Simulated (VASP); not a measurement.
# Zn (P6_3/mmc) in VASP: notebook

Zn is run at these levels: PBE; tasks: single point.

Program: VASP 6.6.1. These are calculated values, not measurements. Logs are shortened: lines on timing, memory, paths and dates and some standing lists are left out, and cuts for length are marked.

**1. The cell of the first run**

Symmetry: P6_3/mmc, No. 194, hexagonal system. Conventional cell: a = 2.478 Å, b = 2.478 Å, c = 4.075 Å, α = 90.00°, β = 90.00°, γ = 120.00°. Within 3.3 Å of Zn (site symmetry -6m2) lie 12 Zn at 2.48 to 2.49 Å.

**2. Single point, PBE**

File INCAR:

```
SYSTEM = Zn
PREC     = Accurate       ! precision mode
ENCUT    = 520            ! plane-wave cutoff, eV
EDIFF    = 1E-7           ! SCF threshold, eV
ISMEAR   = -1             ! smearing method
SIGMA    = 0.05           ! smearing width, eV
LREAL    = .FALSE.        ! projectors in reciprocal space
LASPH    = .TRUE.         ! aspherical terms in the spheres
NELM     = 60             ! most SCF steps
ALGO     = Normal         ! electronic algorithm
ISIF     = 2              ! what is computed and relaxed
LWAVE    = .FALSE.        ! write WAVECAR
LCHARG   = .TRUE.         ! write CHGCAR
GGA      = PE             ! functional
LELF     = .TRUE.         ! ELF
LVHAR    = .TRUE.       
NBANDS   = 19             ! bands
```

File KPOINTS:

```
Automatic mesh
0
G
  18 18 10
  0 0 0
```

File POSCAR:

```
Zn
1.0
    2.4776269318      0.0000000000      0.0000000000
   -1.2388134659      2.1456878640      0.0000000000
    0.0000000000      0.0000000000      4.0752290299
Zn
2
Direct
    0.3333333333      0.6666666667      0.2500000000
    0.6666666667      0.3333333333      0.7500000000
```

Potentials or basis: VASP PAW PBE potentials, release 64 (Zn).

Started as:

```console
$ cat potpaw_PBE.64/Zn/POTCAR > POTCAR
$ mpirun -np 1 vasp_std > vasp.out
```

OUTCAR:

```text
SYSTEM = Zn
   PREC = Accurate
   ENCUT = 520
   EDIFF = 1E-7
   ISMEAR = -1
   LREAL = .FALSE.
   LASPH = .TRUE.
   NELM = 60
   ISIF = 2
   GGA = PE

 ion  position               nearest neighbor table
   1  0.333  0.667  0.250-   2 2.49   2 2.49   2 2.49   2 2.49   2 2.49   2 2.49
   2  0.667  0.333  0.750-   1 2.49   1 2.49   1 2.49   1 2.49   1 2.49   1 2.49

  LATTYP: Found a hexagonal cell.
 ALAT       =     2.4776269318
 C/A-ratio  =     1.6448114030

  Lattice vectors:

 A1 = (   2.4776269318,   0.0000000000,   0.0000000000)
 A2 = (  -1.2388134659,   2.1456878640,   0.0000000000)
 A3 = (   0.0000000000,   0.0000000000,   4.0752290299)

Analysis of symmetry for initial positions (statically):
=====================================================================
 Subroutine PRICEL returns:
 Original cell was already a primitive cell.

 Routine SETGRP: Setting up the symmetry group for a
 hexagonal supercell.

 Subroutine GETGRP returns: Found 24 space group operations
 (whereof 12 operations were pure point group operations)
 out of a pool of 24 trial point group operations.

The static configuration has the point symmetry D_3d.
 The point group associated with its full space group is D_6h.

Analysis of symmetry for dynamics (positions and initial velocities):
=====================================================================
 Subroutine PRICEL returns:
 Original cell was already a primitive cell.

 Routine SETGRP: Setting up the symmetry group for a
 hexagonal supercell.

 Subroutine GETGRP returns: Found 24 space group operations
 (whereof 12 operations were pure point group operations)
 out of a pool of 24 trial point group operations.

The dynamic configuration has the point symmetry D_3d.
 The point group associated with its full space group is D_6h.

 Subroutine INISYM returns: Found 24 space group operations
 (whereof 12 operations are pure point group operations),
 and found     1 'primitive' translations

----------------------------------------------------------------------------------------

                                     Primitive cell

  volume of cell :      21.6648

  direct lattice vectors                    reciprocal lattice vectors
     2.477626932  0.000000000  0.000000000     0.403612016  0.233025506  0.000000000
    -1.238813466  2.145687864  0.000000000     0.000000000  0.466051012  0.000000000
     0.000000000  0.000000000  4.075229030     0.000000000  0.000000000  0.245384981

  length of vectors
     2.477626932  2.477626932  4.075229030     0.466051012  0.466051012  0.245384981

  position of ions in fractional coordinates (direct lattice)
     0.333333333  0.666666667  0.250000000
     0.666666667  0.333333333  0.750000000

  ion indices of the primitive-cell ions
   primitive index   ion index
                 1           1
                 2           2

----------------------------------------------------------------------------------------

 KPOINTS: Automatic mesh

Automatic generation of k-mesh.
 Grid dimensions read from file:
 generate k-points for:   18   18   10

 Generating k-lattice:

  Cartesian coordinates                     Fractional coordinates (reciprocal lattice)
     0.022422890  0.012945861  0.000000000     0.055555556  0.000000000  0.000000000
     0.000000000  0.025891723  0.000000000     0.000000000  0.055555556  0.000000000
     0.000000000  0.000000000  0.024538498     0.000000000  0.000000000  0.100000000

  Length of vectors
     0.025891723  0.025891723  0.024538498

  Shift w.r.t. Gamma in fractional coordinates (k-lattice)
     0.000000000  0.000000000  0.000000000

 Subroutine IBZKPT returns following result:
 ===========================================

 Found    222 irreducible k-points:

 Following reciprocal coordinates:
            Coordinates               Weight
  0.000000  0.000000  0.000000      1.000000
  0.055556  0.000000  0.000000      6.000000
  0.111111  0.000000  0.000000      6.000000
  0.166667  0.000000  0.000000      6.000000
  0.222222  0.000000  0.000000      6.000000
  0.277778  0.000000  0.000000      6.000000
[... 16 lines left out ...]
  0.333333  0.111111  0.000000     12.000000
  0.388889  0.111111  0.000000     12.000000
 [... further k-points ...]
   k-points           NKPTS =    222   k-points in BZ     NKDIM =    222   number of bands    NBANDS=     19
   number of dos      NEDOS =    301   number of ions     NIONS =      2
   total plane-waves  NPLWV =   9720
   dimension x,y,z NGX =    18 NGY =   18 NGZ =   30
   dimension x,y,z NGXF=    36 NGYF=   36 NGZF=   60
   ions per type =               2
   NGX,Y,Z   is equivalent  to a cutoff of  12.08, 12.08, 12.24 a.u.
   NGXF,Y,Z  is equivalent  to a cutoff of  24.16, 24.16, 24.48 a.u.
 SYSTEM =  Zn
   PREC   = accura    normal or accurate (medium, high low for compatibility)
   ISTART =      0    job   : 0-new  1-cont  2-samecut
   ICHARG =      2    charge: 1-file 2-atom 10-const
   ISPIN  =      1    spin polarized calculation?
   LNONCOLLINEAR =      F non collinear calculations
   LSORBIT =      F    spin-orbit coupling
   LASPH  =      T    aspherical Exc in radial PAW
   ENCUT  =  520.0 eV  38.22 Ry    6.18 a.u.   4.61  4.61  7.58*2*pi/ulx,y,z
   NELM   =     60;   NELMIN=  2; NELMDL= -5     # of ELM steps
   EDIFF  = 0.1E-06   stopping-criterion for ELM
   LREAL  =      F    real-space projection
   EDIFFG = 0.1E-05   stopping-criterion for IOM
   NSW    =      0    number of steps for IOM
   IBRION =     -1    ionic relax: 0-MD 1-quasi-New 2-CG
   NFREE  =      0    steps in history (QN), initial steepest desc. (CG)
   ISIF   =      2    stress and relaxation
   ISYM   =      2    0-nonsym 1-usesym 2-fastsym
   POTIM  = 0.5000    time-step for ionic-motion
   TEBEG  =    0.0;   TEEND  =   0.0 temperature during run
   PSTRESS=    0.0 pullay stress
   NELECT =      24.0000    total number of electrons
   NUPDOWN=      -1.0000    fix difference up-down
   EMIN   =  10.00;   EMAX   =-10.00  energy-range for DOS
   EFERMI =   0.00;   METHOD = LEGACY
   ISMEAR =    -1;   SIGMA  =   0.05  broadening in eV -4-tet -1-fermi 0-gaus
   EFERMI_NEDOS =   21; number of points for ismear=-14 and -15
   IALGO  =     38    algorithm
   IMIX   =      4    mixing-type and parameters
     AMIX     =   0.40;   BMIX     =  1.00
     AMIX_MAG =   1.60;   BMIX_MAG =  1.00
  volume/ion in A,a.u.               =      10.83        73.10
  Fermi-wavevector in a.u.,A,eV,Ry     =   1.693923  3.201051 39.040234  2.869376
  Thomas-Fermi vector in A             =   2.775241
   LORBIT       =      0    0 simple, 1 ext, 2 COOP (PROOUT), +10 PAW based schemes
   GGA     = PE    functional components
   LHFCALC =     F    Hartree Fock is set to
   AEXX    =    0.0000 exact exchange contribution
   IVDW    =     0    specifies the selected vdW correction
   LEPSILON=     F    determine dielectric tensor
   LRPA    =     F    only Hartree local field effects (RPA)
 non-spin polarized calculation
  energy-cutoff  :      520.00
  volume of cell :       21.66
 maximum number of plane-waves:       598
   NGX =  9   NGY =  9   NGZ = 15

 number of electron      24.0000015 magnetization

 Free energy of the ion-electron system (eV)
  ---------------------------------------------------
  ext. energy  EPLUGINS =         0.00000000
  ---------------------------------------------------
  free energy    TOTEN  =        -1.17225980 eV

  energy without entropy =       -1.17101662  energy(sigma->0) =       -1.17163821

 E-fermi :   6.4205     XC(G=0): -13.4638

 val. band max:        6.3198839641   @ k =   0.2222   0.2222   0.1000
 cond. band min:       6.4901833457   @ k =   0.2778   0.0000   0.0000
 fundamental gap:      0.1702993816
 Fermi energy:         6.4205198072

 k-point     1 :       0.0000    0.0000    0.0000
  band No.  band energies     occupation
      1      -7.4980      2.00000
      2      -4.3402      2.00000
      3      -2.8990      2.00000
      4      -2.8109      2.00000
      5      -2.8109      2.00000
      6      -2.6462      2.00000
[... 11 lines left out ...]
     18      27.2279      0.00000
     19      28.2973      0.00000

 k-point     2 :       0.0556    0.0000    0.0000
  band No.  band energies     occupation
      1      -7.3923      2.00000
      2      -4.2922      2.00000
      3      -2.9356      2.00000
      4      -2.7782      2.00000
      5      -2.7781      2.00000
      6      -2.6595      2.00000
[... 11 lines left out ...]
     18      28.5431      0.00000
     19      28.7218      0.00000

 k-point     3 :       0.1111    0.0000    0.0000
  band No.  band energies     occupation
      1      -7.0790      2.00000
      2      -4.1599      2.00000
      3      -3.0112      2.00000
      4      -2.7338      2.00000
      5      -2.6833      2.00000
      6      -2.6666      2.00000
[... 11 lines left out ...]
     18      28.8937      0.00000
     19      29.0569      0.00000

 k-point     4 :       0.1667    0.0000    0.0000
  band No.  band energies     occupation
      1      -6.5724      2.00000
      2      -3.9839      2.00000
      3      -3.0925      2.00000
      4      -2.7728      2.00000
      5      -2.7634      2.00000
      6      -2.5591      2.00000
[... 11 lines left out ...]
     18      26.7986      0.00000
     19      29.2280      0.00000

 k-point     5 :       0.2222    0.0000    0.0000
  band No.  band energies     occupation
      1      -5.9065      2.00000
      2      -3.8444      2.00000
      3      -3.1258      2.00000
      4      -3.0634      2.00000
      5      -2.8113      2.00000
      6      -2.6095      2.00000
[... 11 lines left out ...]
     18      24.5615      0.00000
     19      28.5328      0.00000

 k-point     6 :       0.2778    0.0000    0.0000
  band No.  band energies     occupation
      1      -5.1650      2.00000
      2      -3.8230      2.00000
      3      -3.3407      2.00000
      4      -3.0476      2.00000
      5      -2.7979      2.00000
      6      -2.6902      2.00000
[... 11 lines left out ...]
     18      23.3188      0.00000
     19      27.5665      0.00000

 k-point     7 :       0.3333    0.0000    0.0000
  band No.  band energies     occupation
      1      -4.5333      2.00000
      2      -3.8892      2.00000
      3      -3.5647      2.00000
      4      -2.8427      2.00000
      5      -2.7621      2.00000
      6      -2.7226      2.00000
[... 11 lines left out ...]
     18      22.7444      0.00000
     19      26.7808      0.00000

 k-point     8 :       0.3889    0.0000    0.0000
  band No.  band energies     occupation
      1      -4.1991      2.00000
      2      -3.9683      2.00000
      3      -3.7264      2.00000
      4      -2.8185      2.00000
      5      -2.6570      2.00000
      6      -2.6380      2.00000
[... 256 lines left out ...]
 k-point    20 :       0.1667    0.1111    0.0000
  band No.  band energies     occupation
      1      -5.6274      2.00000
      2      -3.7363      2.00000
      3      -3.2494      2.00000
      4      -3.1306      2.00000
      5      -2.7880      2.00000
      6      -2.7310      2.00000
[... 11 lines left out ...]
     18      24.8336      0.00000
     19      25.5912      0.00000

 k-point    21 :       0.2222    0.1111    0.0000
  band No.  band energies     occupation
      1      -4.9091      2.00000
      2      -3.7032      2.00000
      3      -3.3730      2.00000
      4      -3.2281      2.00000
      5      -2.8043      2.00000
      6      -2.7697      2.00000
[... 11 lines left out ...]
     18      23.9620      0.00000
     19      24.6738      0.00000

 k-point    22 :       0.2778    0.1111    0.0000
  band No.  band energies     occupation
      1      -4.3088      2.00000
      2      -3.7757      2.00000
      3      -3.5698      2.00000
      4      -3.0621      2.00000
      5      -2.8576      2.00000
      6      -2.6992      2.00000
[... 11 lines left out ...]
     18      23.2808      0.00000
     19      23.9043      0.00000

 k-point    23 :       0.3333    0.1111    0.0000
  band No.  band energies     occupation
      1      -4.0133      2.00000
      2      -3.8597      2.00000
      3      -3.7126      2.00000
      4      -2.8882      2.00000
      5      -2.8008      2.00000
      6      -2.6448      2.00000
[... 11 lines left out ...]
     18      22.7918      0.00000
     19      23.3275      0.00000

 k-point    24 :       0.3889    0.1111    0.0000
  band No.  band energies     occupation
      1      -3.9601      2.00000
      2      -3.8854      2.00000
      3      -3.7985      2.00000
      4      -2.8985      2.00000
      5      -2.7070      2.00000
      6      -2.5984      2.00000
[... 11 lines left out ...]
     18      22.4973      0.00000
     19      22.9703      0.00000

 [... further k-points ...]
[... 5 lines left out ...]
  --------------------------------------------------------------------------------------
  -------------------------------------------------------------------------------------
  Total        7.4411612      7.4411612      7.4393450      0.0000000      0.0000000      0.0000000
  in kB      550.2965828    550.2965828    550.1622723      0.0000000      0.0000000      0.0000000
  external PRESSURE =     550.2518126 kB  Pullay stress =       0.0000000 kB

 VOLUME and BASIS-vectors are now :
 -----------------------------------------------------------------------------
  energy-cutoff  :      520.00
  volume of cell :       21.66
      direct lattice vectors                 reciprocal lattice vectors
     2.477626932  0.000000000  0.000000000     0.403612016  0.233025506  0.000000000
    -1.238813466  2.145687864  0.000000000     0.000000000  0.466051012  0.000000000
     0.000000000  0.000000000  4.075229030     0.000000000  0.000000000  0.245384981

 POSITION                                       TOTAL-FORCE (eV/Angst)
 -----------------------------------------------------------------------------------
     -0.00000      1.43046      1.01881        -0.000000      0.000000      0.000000
      1.23881      0.71523      3.05642         0.000000     -0.000000      0.000000
 -----------------------------------------------------------------------------------
    total drift:                               -0.000000      0.000000      0.000000

  FREE ENERGIE OF THE ION-ELECTRON SYSTEM (eV)
  ---------------------------------------------------
  free  energy   TOTEN  =        -1.1722597991 eV

  energy  without entropy=       -1.1710166229  energy(sigma->0) =       -1.17163821
```

It took 33 s on 1 thread of Intel Xeon 6975P-C (Granite Rapids), shared host; peak memory 0.18 GiB.

What came out:

```
Free energy            : -1.1723 eV
Pressure               : 55.0 GPa
Band gap on the k mesh : zero (bands 12 and 13 overlap by 2.80 eV)
```

Caveat: the cell stands under pressure.

**3. Single point, PBE**

File INCAR:

```
  PREC = Accurate
  ENCUT = 520
  EDIFF = 1E-6
  ISMEAR = -1
  SIGMA = 0.05
  LREAL = F
  LASPH = T
  NELM = 60
  ALGO = Normal
  ISIF = 2
  LWAVE = F
  LCHARG = F
  GGA = PE
  NBANDS = 19
```

File KPOINTS:

```
regular mesh
0
Gamma
  18 18 10
```

File POSCAR:

```
Zn
1.0
    2.4774243459      0.0000000000      0.0000000000
   -1.2387121729      2.1455124195      0.0000000000
    0.0000000000      0.0000000000      4.0750641890
Zn
2
Direct
    0.3333333333      0.6666666667      0.2500000000
    0.6666666667      0.3333333333      0.7500000000
```

Potentials or basis: VASP PAW PBE potentials, release 64 (Zn).

Started as:

```console
$ cat potpaw_PBE.64/Zn/POTCAR > POTCAR
$ mpirun -np 1 vasp_std > vasp.out
```

Run time: 28 s. Hardware: 1 thread of Intel Xeon 6975P-C (Granite Rapids), shared host; peak memory 0.18 GiB.

Results (log left out):

| Item | Value |
| --- | --- |
| Free energy | -1.1707 eV |
| Pressure | 55.1 GPa |
| Band gap on the k mesh | zero (bands 12 and 13 overlap by 2.80 eV) |

Levels at points of the mesh, in eV from the Fermi level:
```tsv
k point	band 8	band 9	band 10	band 11	band 12	band 13	band 14	band 15	band 16	band 17
(0.00, 0.00, 0.00)	-8.81	-8.81	-8.17	-8.17	-5.09	-1.25	18.99	18.99	19.59	20.81
(0.50, 0.00, 0.00)	-8.07	-8.06	-7.99	-4.84	-3.36	3.82	4.24	6.69	6.98	9.97
(0.00, 0.00, 0.50)	-9.27	-8.37	-8.37	-8.37	-8.37	8.58	8.58	20.40	20.40	21.07
(0.50, 0.00, 0.50)	-8.21	-8.02	-8.02	-3.68	-3.68	0.19	0.19	12.98	12.98	14.55
```

Caveat: the cell stands under pressure.

The gap in the log of VASP goes by the Fermi energy; the results here count the filled bands.